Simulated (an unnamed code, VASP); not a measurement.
**C: VASP beside the unnamed code**

The input INCAR:

```
SYSTEM = C
  PREC = Accurate
  ENCUT = 520
  EDIFF = 1E-6
  ISMEAR = -1
  SIGMA = 0.1
  LREAL = .False.
  LASPH = .True.
  NELM = 200
  ALGO = Normal
  ISIF = 2
  LWAVE = .False.
  LCHARG = .True.
  ISPIN = 2
  MAGMOM = 2.2
  LORBIT = 11
  GGA = PE
  LELF = .True.
  LVHAR = .True.
  NBANDS = 12
  GGA_COMPAT = .False.
```

File KPOINTS:

```
regular mesh
0
Gamma
  1 1 1
  0 0 0
```

File POSCAR:

```
C
1.0
    8.5000000000      0.0000000000      0.0000000000
    0.0000000000      8.5000000000      0.0000000000
    0.0000000000      0.0000000000      8.5000000000
C
1
Direct
    0.0000000000      0.0000000000      0.0000000000
```

Input for the unnamed code:

```yaml
crystal:
  lattice:
    - [8.5, 0, 0]
    - [0, 8.5, 0]
    - [0, 0, 8.5]
  atoms:
    - { symbol: C, position: [0, 0, 0] }
kpoints:
  mp_grid: { grid: [1, 1, 1], shift: [0, 0, 0] }
hamiltonian:
  xc: pbe
  pseudopotentials: { kind: nc }
scf:
  occupations: { method: fermi_dirac }
magnetization:
  spin_polarized: true
```

Alike in both runs: task single point; functional PBE; k mesh 1 × 1 × 1; collinear spin.

|  | VASP | unnamed code |
| --- | --- | --- |
| version | VASP 6.6.1 | unnamed-code development build |
| potentials or method | VASP PAW PBE potentials, release 64 (C) | scalar-relativistic |
| plane-wave cutoff (eV) | 520 | 1116 |
| occupations | fermi-dirac, width 0.1 eV | fermi-dirac |

The unnamed code gave:

- net moment per atom (μB): 2.00
- size of the moment on the site where the two differ most (μB): 2.00

Question: Estimate VASP's values.

Answer: net moment per atom (μB): 2.00; size of the moment on the site where the two differ most (μB): 0.99.

Site moments also hang on the region over which each program counts them. The unnamed code's warnings: negative dielectric reading, open shared shell at semilocal close, stability check not made.
